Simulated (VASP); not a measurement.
Input of a VASP 6.6.1 run:

The input POSCAR:

```
Be
1.0
    2.2645998697      0.0000000000      0.0000000000
   -1.1322999349      1.9612010165      0.0000000000
    0.0000000000      0.0000000000      3.5612588026
Be
2
Direct
    0.3333333333      0.6666666667      0.2500000000
    0.6666666667      0.3333333333      0.7500000000
```

INCAR.step1

```
PREC     = Accurate       # precision mode
ENCUT    = 520            # plane-wave cutoff, eV
ISMEAR   = 0              # smearing method
SIGMA    = 0.6            # smearing width, eV
LREAL    = F              # projectors in reciprocal space
LASPH    = T              # aspherical terms in the spheres
NELM     = 100            # most SCF steps
NBANDS   = 9              # bands
GGA      = PE             # functional
ALGO     = Normal         # electronic algorithm
EDIFF    = 1E-4           # SCF threshold, eV
LWAVE    = T              # write WAVECAR
LCHARG   = F              # write CHGCAR
```

INCAR.step2

```
PREC     = Accurate       # precision mode
ENCUT    = 520            # plane-wave cutoff, eV
EDIFF    = 1E-6           # SCF threshold, eV
ISMEAR   = 0              # smearing method
SIGMA    = 0.6            # smearing width, eV
LREAL    = F              # projectors in reciprocal space
LASPH    = T              # aspherical terms in the spheres
NELM     = 100            # most SCF steps
ALGO     = Normal         # electronic algorithm
ISIF     = 2              # what is computed and relaxed
LWAVE    = F              # write WAVECAR
LCHARG   = F              # write CHGCAR
METAGGA  = R2SCAN         # meta-GGA
LMIXTAU  = T            
NBANDS   = 9              # bands
ISTART   = 1
```

The input KPOINTS:

```
Automatic mesh
0
Gamma
  16 16 9
```

Potentials or basis: VASP PAW PBE potentials, release 64 (Be).

Launch:

```sh
$ cat potpaw_PBE.64/Be/POTCAR > POTCAR
$ cp INCAR.step1 INCAR
$ mpirun -np 1 vasp_std > vasp.out
$ cp INCAR.step2 INCAR
$ mpirun -np 1 vasp_std > vasp.out
```

Task: Estimate the band gap on the k mesh.

Result: Zero (bands 2 and 3 overlap by 1.70 eV).

Task: What does it give for the pressure?

Result: 0.2 GPa.

Stress tensor (GPa, compression positive):
```
0.11 0.00 0.00
0.00 0.11 0.00
0.00 0.00 0.50
```

Caveat: so wide a smearing shifts energies and pressures; the PAW data sets were made with another functional, which shifts forces and pressure a little.

Timing: the r2SCAN single point behind this (2 atoms in its input) needed 25 s (wall time) on one MPI rank of Intel Xeon 8481C. The host was shared, so the time is rough.
